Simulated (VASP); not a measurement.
# ThTeO (P4/nmm) in VASP: single point with LDA

Aim: the single point of ThTeO with LDA.

Everything below comes from runs of VASP 6.6.1. Logs are shortened: lines on timing, memory, paths and dates and some standing lists are left out, and cuts for length are marked.

## 1. The cell of the first run

The structure is tetragonal, space group P4/nmm (No. 129). Conventional cell: a = 4.128 Å, b = 4.128 Å, c = 7.558 Å, α = 90.00°, β = 90.00°, γ = 90.00°. Th (site symmetry 4mm) has 4 O at 2.43 Å and 4 Te at 3.27 Å within 3.3 Å. Te (site symmetry 4mm) has 6 Th at 3.27 to 4.05 Å and 4 O at 3.45 Å and 8 Te at 3.56 to 4.13 Å within 4.3 Å. O (site symmetry -4m2) has 4 Th at 2.43 Å and 4 O at 2.92 Å within 3.2 Å.

## 2. Single point, LDA

INCAR

```
SYSTEM = ThTeO
ALGO = Normal ; EDIFF = 1E-6
ENCUT = 600 ; GGA_COMPAT = .FALSE.
ISIF = 2 ; ISMEAR = 0
LASPH = .TRUE. ; LCHARG = .TRUE.
LELF = .TRUE. ; LMAXMIX = 6
LREAL = .FALSE. ; LVHAR = .TRUE.
LWAVE = .FALSE. ; NBANDS = 33
NELM = 200 ; PREC = Accurate
SIGMA = 0.01
```

KPOINTS

```
Automatic mesh
0
Gamma
  3 3 2
  0.5 0.5 0.5
```

POSCAR

```
ThTeO
1.0
    4.1280000000      0.0000000000      0.0000000000
    0.0000000000      4.1280000000      0.0000000000
    0.0000000000      0.0000000000      7.5580000000
Th Te O
2 2 2
Direct
    0.5000000000      0.0000000000      0.1708100000
    0.0000000000      0.5000000000      0.8291900000
    0.5000000000      0.0000000000      0.6348000000
    0.0000000000      0.5000000000      0.3652000000
    0.0000000000      0.0000000000      0.0000000000
    0.5000000000      0.5000000000      0.0000000000
```

Potentials or basis: VASP PAW LDA potentials, release 64 (Th, Te, O).

Launch:

```
> cat potpaw_LDA.64/Th/POTCAR potpaw_LDA.64/Te/POTCAR potpaw_LDA.64/O/POTCAR > POTCAR
> mpirun -np 1 vasp_std > vasp.out
```

OUTCAR:

```text
SYSTEM = ThTeO
   EDIFF = 1E-6
   ENCUT = 600
   ISIF = 2
   ISMEAR = 0
   LASPH = .TRUE.
   LREAL = .FALSE.
   NELM = 200
   PREC = Accurate

 ion  position               nearest neighbor table
   1  0.500  0.000  0.171-   5 2.43   6 2.43   6 2.43   5 2.43   4 3.27   4 3.27   4 3.27   4 3.27
                             3 3.51
   2  0.000  0.500  0.829-   5 2.43   6 2.43   5 2.43   6 2.43   3 3.27   3 3.27   3 3.27   3 3.27
                             4 3.51
   3  0.500  0.000  0.635-   2 3.27   2 3.27   2 3.27   2 3.27   1 3.51   4 3.56   4 3.56   4 3.56
                             4 3.56
   4  0.000  0.500  0.365-   1 3.27   1 3.27   1 3.27   1 3.27   2 3.51   3 3.56   3 3.56   3 3.56
                             3 3.56
   5  0.000  0.000  0.000-   1 2.43   2 2.43   2 2.43   1 2.43
   6  0.500  0.500  0.000-   1 2.43   2 2.43   1 2.43   2 2.43

  LATTYP: Found a simple tetragonal cell.
 ALAT       =     4.1280000000
 C/A-ratio  =     1.8309108527

  Lattice vectors:

 A1 = (   4.1280000000,   0.0000000000,   0.0000000000)
 A2 = (   0.0000000000,   4.1280000000,   0.0000000000)
 A3 = (   0.0000000000,   0.0000000000,   7.5580000000)

Analysis of symmetry for initial positions (statically):
=====================================================================
 Subroutine PRICEL returns:
 Original cell was already a primitive cell.

 Routine SETGRP: Setting up the symmetry group for a
 simple tetragonal supercell.

 Subroutine GETGRP returns: Found 16 space group operations
 (whereof  8 operations were pure point group operations)
 out of a pool of 16 trial point group operations.

The static configuration has the point symmetry D_2d.
 The point group associated with its full space group is D_4h.

Analysis of symmetry for dynamics (positions and initial velocities):
=====================================================================
 Subroutine PRICEL returns:
 Original cell was already a primitive cell.

 Routine SETGRP: Setting up the symmetry group for a
 simple tetragonal supercell.

 Subroutine GETGRP returns: Found 16 space group operations
 (whereof  8 operations were pure point group operations)
 out of a pool of 16 trial point group operations.

The dynamic configuration has the point symmetry D_2d.
 The point group associated with its full space group is D_4h.

 Subroutine INISYM returns: Found 16 space group operations
 (whereof  8 operations are pure point group operations),
[... 83 lines left out ...]
   LREAL  =      F    real-space projection
   EDIFFG = 0.1E-04   stopping-criterion for IOM
   NSW    =      0    number of steps for IOM
   IBRION =     -1    ionic relax: 0-MD 1-quasi-New 2-CG
   NFREE  =      0    steps in history (QN), initial steepest desc. (CG)
   ISIF   =      2    stress and relaxation
   ISYM   =      2    0-nonsym 1-usesym 2-fastsym
   POTIM  = 0.5000    time-step for ionic-motion
   TEBEG  =    0.0;   TEEND  =   0.0 temperature during run
   PSTRESS=    0.0 pullay stress
   NELECT =      48.0000    total number of electrons
   NUPDOWN=      -1.0000    fix difference up-down
   EMIN   =  10.00;   EMAX   =-10.00  energy-range for DOS
   EFERMI =   0.00;   METHOD = LEGACY
   ISMEAR =     0;   SIGMA  =   0.01  broadening in eV -4-tet -1-fermi 0-gaus
   EFERMI_NEDOS =   21; number of points for ismear=-14 and -15
   IALGO  =     38    algorithm
   IMIX   =      4    mixing-type and parameters
     AMIX     =   0.40;   BMIX     =  1.00
     AMIX_MAG =   1.60;   BMIX_MAG =  1.00
  volume/ion in A,a.u.               =      21.47       144.85
  Fermi-wavevector in a.u.,A,eV,Ry     =   1.178130  2.226343 18.884749  1.387990
  Thomas-Fermi vector in A             =   2.314464
   LORBIT       =      0    0 simple, 1 ext, 2 COOP (PROOUT), +10 PAW based schemes
   GGA     = CA    functional components
   LHFCALC =     F    Hartree Fock is set to
   AEXX    =    0.0000 exact exchange contribution
   IVDW    =     0    specifies the selected vdW correction
   LEPSILON=     F    determine dielectric tensor
   LRPA    =     F    only Hartree local field effects (RPA)
 non-spin polarized calculation
 Gauss-broadening in eV      SIGMA  =   0.01
  energy-cutoff  :      600.00
  volume of cell :      128.79
 maximum number of plane-waves:      4298
 NGX is ok and might be reduce to    36
   NGX = 17   NGY = 17   NGZ = 31

 number of electron      48.0000002 magnetization

 Free energy of the ion-electron system (eV)
  ---------------------------------------------------
  ext. energy  EPLUGINS =         0.00000000
  ---------------------------------------------------
  free energy    TOTEN  =       -51.76283892 eV

  energy without entropy =      -51.76283892  energy(sigma->0) =      -51.76283892

 E-fermi :   7.3180     XC(G=0): -11.0005

 val. band max:        7.2592421141   @ k =   0.1667   0.1667   0.2500
 cond. band min:       9.0326896022   @ k =   0.1667   0.1667   0.2500
 fundamental gap:      1.7734474881
 Fermi energy:         7.3179584197

 k-point     1 :       0.1667    0.1667    0.2500
  band No.  band energies     occupation
      1     -31.7177      2.00000
      2     -31.6572      2.00000
      3     -12.7428      2.00000
      4     -11.7869      2.00000
      5     -10.1145      2.00000
      6      -9.7473      2.00000
[... 97 lines left out ...]
     32      10.2063      0.00000
     33      10.5516      0.00000

------------------------ aborting loop because EDIFF is reached ----------------------------------------

  FORCE on cell =-STRESS in cart. coord.  units (eV):
  Direction    XX          YY          ZZ          XY          YZ          ZX
  --------------------------------------------------------------------------------------
  -------------------------------------------------------------------------------------
  Total       -4.1427431     -4.1427431     -3.4295732      0.0000000      0.0000000      0.0000000
  in kB      -51.5361908    -51.5361908    -42.6642778      0.0000000      0.0000000      0.0000000
  external PRESSURE =     -48.5788864 kB  Pullay stress =       0.0000000 kB

 VOLUME and BASIS-vectors are now :
 -----------------------------------------------------------------------------
  energy-cutoff  :      600.00
  volume of cell :      128.79
      direct lattice vectors                 reciprocal lattice vectors
     4.128000000  0.000000000  0.000000000     0.242248062  0.000000000  0.000000000
     0.000000000  4.128000000  0.000000000     0.000000000  0.242248062  0.000000000
     0.000000000  0.000000000  7.558000000     0.000000000  0.000000000  0.132310135

 POSITION                                       TOTAL-FORCE (eV/Angst)
 -----------------------------------------------------------------------------------
      2.06400      0.00000      1.29098        -0.000000      0.000000     -0.626211
      0.00000      2.06400      6.26702        -0.000000     -0.000000      0.626211
      2.06400      0.00000      4.79782        -0.000000     -0.000000      0.054587
      0.00000      2.06400      2.76018        -0.000000      0.000000     -0.054587
      0.00000      0.00000      0.00000        -0.000000      0.000000      0.000000
      2.06400      2.06400      0.00000         0.000000      0.000000      0.000000
 -----------------------------------------------------------------------------------
    total drift:                                0.000000      0.000000     -0.000000

  FREE ENERGIE OF THE ION-ELECTRON SYSTEM (eV)
  ---------------------------------------------------
  free  energy   TOTEN  =       -51.7628389155 eV

  energy  without entropy=      -51.7628389155  energy(sigma->0) =      -51.76283892
```

stdout:

```text
POSCAR found type information on POSCAR ThTeO
 POSCAR found :  3 types and       6 ions
 scaLAPACK will be used
 LDA part: xc-table for (Slater(with rela. corr.)+CA(PZ))
 , standard interpolation
 POSCAR, INCAR and KPOINTS ok, starting setup
 FFT: planning ... GRIDC
 FFT: planning ... GRID_SOFT
 FFT: planning ... GRID
 WAVECAR not read
 entering main loop
```

It took 74 s on 1 thread of Intel Xeon 8259CL, shared host; peak memory 0.22 GiB.

Results:

| Item | Value |
| --- | --- |
| Free energy | -51.7628 eV |
| Pressure | -4.9 GPa |
| Largest force | 0.626 eV/Å |
| Band gap on the k mesh | 1.77 eV |

Forces on the atoms (eV/Å):
```
Th   0.000  0.000 -0.626
Th   0.000  0.000  0.626
Te   0.000  0.000  0.055
Te   0.000  0.000 -0.055
O    0.000  0.000  0.000
O    0.000  0.000  0.000
```

Caveat: the cell stands under tension; spin-orbit coupling is left out, which moves the levels of the heavy elements; a shifted mesh leaves out Γ, where band edges can lie. A hybrid or GW would open this gap; LDA tends to underestimate it.
